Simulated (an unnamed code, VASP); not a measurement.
**TiHg: VASP beside the unnamed code**

```
Ti Hg
1.0
     2.94757    0.00000    0.00000
     0.00000    2.94757    0.00000
     0.00000    0.00000    3.95851
Ti Hg
1 1
Direct
  0.50000 0.50000 0.50000
  0.00000 0.00000 0.00000
```

Change from the starting cell: volume scaled by 0.94.

Alike in both runs: task single point; functional LDA; k mesh 14 × 14 × 10; occupations fermi-dirac, width 0.08 eV; no spin polarisation.

|  | VASP | unnamed code |
| --- | --- | --- |
| version | VASP 6.6.1 | unnamed code |
| potentials or method | VASP PAW LDA potentials, release 64 (Ti_sv, Hg), cutoff 520 eV | all-electron LAPW, scalar-relativistic |

The unnamed code gave:

| Property | Result |
| --- | --- |
| pressure (GPa) | 0.8 |
| traceless stress, the component that is largest in VASP (GPa) | 0.83 |

Task: Which values does VASP return?

Result: Pressure (GPa): 2.0; traceless stress, the component that is largest in VASP (GPa): 0.78.

LDA's correlation is that of Perdew and Zunger in VASP and of Perdew and Wang (1992) in the unnamed code. The unnamed code ran all-electron here, and VASP with PAW potentials.

Neither program's run includes spin-orbit coupling.

Time and hardware:

|  | VASP | unnamed code |
| --- | --- | --- |
| wall time | not given | 39 s |
| run on | 1 core | 1 thread |
| processor | Intel Xeon Platinum 8488C (Sapphire Rapids) | Intel Xeon 6975P-C (Granite Rapids) |
| launch command | `mpirun -np 1 vasp_std > vasp.out` | `dft run input.yaml --threads 1 --pin off --max-ram 3072MiB --backend cpu --events-out ev --progress --plain --runs-dir out` |

Each time is that of a single run on a shared host, so it is rough. A run may also have computed things that aren't shown. The unnamed code was a development build. These times show the scale of the cost.
